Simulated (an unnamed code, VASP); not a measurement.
**One calculation of C, two programs**

Contents of INCAR:

```
SYSTEM = C
ALGO = Normal
EDIFF = 1E-7
ENCUT = 520
GGA = PE
ISIF = 2
ISMEAR = 0
IVDW = 12
LASPH = .True.
LCHARG = .True.
LELF = .True.
LREAL = .False.
LVHAR = .True.
LWAVE = .False.
NBANDS = 11
NELM = 100
PREC = Accurate
SIGMA = 0.15
```

KPOINTS

```
k-points
0
Gamma
  21 21 12
  0 0 0
```

Contents of POSCAR:

```
C
1.0
    2.4235002309      0.0000000000      0.0000000000
   -1.2117501155      2.0988127660      0.0000000000
    0.0000000000      0.0000000000      3.5123178780
C
2
Direct
    0.3473884222      0.6947768445      0.0000000000
    0.6526115778      0.3052231555      0.0000000000
```

Input for the unnamed code:

```yaml
crystal:
  lattice:
    - [2.4235002309, 0.0, 0.0]
    - [-1.2117501155, 2.098812766, 0.0]
    - [0.0, 0.0, 3.512317878]
  atoms:
    - { symbol: C, position: [0.3473884222, 0.6947768445, 0.0] }
    - { symbol: C, position: [0.6526115778, 0.3052231555, 0.0] }
basis:
  ecutwfc: 520.0
kpoints:
  mp_grid: { grid: [21, 21, 12] }
hamiltonian:
  xc: pbe
  pseudopotentials: { kind: paw, paw: { folder: soft_1 } }
  dispersion: d3bj
scf:
  occupations: { method: gaussian, width: 0.15 }
output:
  forces: true
  stress: true
  eigenvalues: true
  write_density: true
  write_potential: true
  elf: true
  volumetric_format: npy
```

Change from the starting cell: mode 6 frozen in at +0.060 Å, equal normal strain along x, y and z -0.0167.

Alike in both runs: task single point; functional PBE; dispersion D3(BJ); k mesh 21 × 21 × 12; occupations gaussian, width 0.15 eV; no spin polarisation.

```csv
,VASP,unnamed code
version,VASP 6.6.1,unnamed code
potentials or method,"VASP PAW PBE potentials, release 64 (C)","scalar-relativistic, plane waves, PAW"
plane-wave cutoff (eV),520,520
valence electrons in the cell,8,8
```

```tsv
	VASP	unnamed code	unnamed code less VASP
gap on the k mesh at the Fermi level (eV)	none	none	-
pressure (GPa)	23.5	23.1	-0.39
traceless stress, the component that is largest in VASP (GPa)	31.62	31.16	-0.465
rms of the force components (eV/Å)	4.790	4.781	-0.0092
```

Atom by atom the forces differ by 0.009 eV/Å (rms over components). A gap of «none» marks a metal or a gap that the smearing closes.

Run times:

|  | unnamed code | VASP |
| --- | --- | --- |
| wall time | 27 s | not given |
| run on | 1 thread | 1 core |
| processor | Arm Neoverse N1 | Intel Xeon Platinum 8559C (Emerald Rapids) |
| launch command | `dft run input.yaml --threads 1 --pin off --max-ram 2048MiB --backend cpu --events-out ev --progress --plain --runs-dir out` | `mpirun -np 1 vasp_std > vasp.out` |

Each run was timed once on a shared host, so it is rough. A time includes anything else that the run computed. The unnamed code was a development build.
